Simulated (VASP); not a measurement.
## GaN: electric field gradients with PBE

GaN:

```
Ga N
1.0
     3.18000    0.00000    0.00000
    -1.59000    2.75396    0.00000
     0.00000    0.00000    5.16600
Ga N
2 2
Direct
  0.33333 0.66667 0.00000
  0.66667 0.33333 0.50000
  0.33333 0.66667 0.37500
  0.66667 0.33333 0.87500
```

* Program: VASP 6.6.1
* Task: electric field gradients
* Functional: PBE
* Potentials or basis: VASP PAW PBE potentials, release 64 (Ga_d, N)
* Cutoff: 520 eV
* k mesh: 10 × 10 × 5
* Occupations: fermi-dirac, width 0.01 eV
* Spin: no spin polarisation
* Dipole correction: no
* Further INCAR settings: ALGO = Normal; EDIFF = 1e-08; NBANDS = 26

```
Pressure                                : 7.3 GPa
Largest force                           : 0.135 eV/Å
Band gap on the k mesh                  : 1.97 eV
Largest electric field gradient by atom : Ga -2.3; N +0.8 V/Å²
```

Forces in eV/Å, atoms in the order of the input:
```
Ga   0.000  0.000 -0.135
Ga   0.000  0.000 -0.135
N    0.000  0.000  0.135
N    0.000  0.000  0.135
```

Stress tensor (GPa, compression positive):
```
6.60 0.00 0.00
0.00 6.60 0.00
0.00 0.00 8.78
```

Levels at points of the mesh, in eV from the valence-band top:
| k point | band 15 | band 16 | band 17 | band 18 | band 19 | band 20 | band 21 | band 22 |
| --- | --- | --- | --- | --- | --- | --- | --- | --- |
| (0.00, 0.00, 0.00) | -1.06 | -0.06 | 0.00 | 0.00 | 1.97 | 4.30 | 9.26 | 9.92 |
| (0.50, 0.00, 0.00) | -4.27 | -2.78 | -2.26 | -0.99 | 5.08 | 5.61 | 6.08 | 8.67 |

Electric field gradients, principal values (V/Å²):
```tsv
atom	least	middle	greatest (by size)
1 Ga	1.148	1.157	-2.305
2 Ga	1.148	1.157	-2.305
3 N	-0.395	-0.397	0.792
4 N	-0.395	-0.397	0.792
```

Wall time 38 s on 1 thread of Intel(R) Xeon(R) Processor (Emerald Rapids), with other jobs on the host, peak memory 0.18 GiB.

Caveat: the cell stands under pressure; without QUAD_EFG the Cq values of the log hold for a quadrupole moment of 1 mb, not for the nuclei. PBE gaps usually lie below the measured ones, often by a third to a half.
